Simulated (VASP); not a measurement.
Input of a VASP 6.6.1 run:

The input POSCAR:

```
GaSb
1.0
    0.0000000000      3.1269060200      3.1269060200
    3.1269060200      0.0000000000      3.1269060200
    3.1269060200      3.1269060200      0.0000000000
Ga Sb
1 1
Direct
    0.0000000000      0.0000000000      0.0000000000
    0.2500000000      0.2500000000      0.2500000000
```

The input INCAR.step1:

```
SYSTEM = GaSb
PREC = Accurate
ENCUT = 520
ISMEAR = -1
SIGMA = 0.1
LREAL = .False.
LASPH = .True.
NELM = 60
GGA = PE
ALGO = Normal
EDIFF = 1E-4
LWAVE = .True.
LCHARG = .False.
```

File INCAR.step2:

```
SYSTEM = GaSb
PREC = Accurate
ENCUT = 520
EDIFF = 1E-6
ISMEAR = -1
SIGMA = 0.1
LREAL = .False.
LASPH = .True.
NELM = 60
ALGO = Normal
ISIF = 2
LWAVE = .False.
LCHARG = .False.
METAGGA = R2SCAN
LMIXTAU = .True.
IBRION = 2
NSW = 50
EDIFFG = -0.01
ISTART = 1
```

File KPOINTS:

```
regular mesh
0
Gamma
  10 10 10
  0 0 0
```

Potentials or basis: VASP PAW PBE potentials, release 64 (Ga_d, Sb).

Launch:

```console
$ cat potpaw_PBE.64/Ga_d/POTCAR potpaw_PBE.64/Sb/POTCAR > POTCAR
$ cp INCAR.step1 INCAR
$ mpirun -np 1 vasp_std > vasp.out
$ cp INCAR.step2 INCAR
$ mpirun -np 1 vasp_std > vasp.out
```

Q: Estimate the band gap on the k mesh.

A: Zero (filled and empty bands touch).

Final structure:
```cif
data_structure
_symmetry_space_group_name_H-M 'P 1'
_symmetry_Int_Tables_number 1
_cell_length_a 4.4221
_cell_length_b 4.4221
_cell_length_c 4.4221
_cell_angle_alpha 60.000
_cell_angle_beta 60.000
_cell_angle_gamma 60.000
_cell_volume 61.15
loop_
_atom_site_label
_atom_site_type_symbol
_atom_site_fract_x
_atom_site_fract_y
_atom_site_fract_z
_atom_site_occupancy
Ga1 Ga 0.00000 0.00000 0.00000 1
Sb1 Sb 0.25000 0.25000 0.25000 1
```

Caveat: the relaxation stopped at its first step, so nothing moved; semilocal functionals underestimate gaps, and a narrow one can read as zero; spin-orbit coupling is left out, which moves the levels of the heavy elements.

The r2SCAN relaxation behind this (2 atoms in its input) needed 2.4 min of wall time on one MPI rank of Intel Xeon (Emerald Rapids). The host was shared with other jobs, which can slow a run.
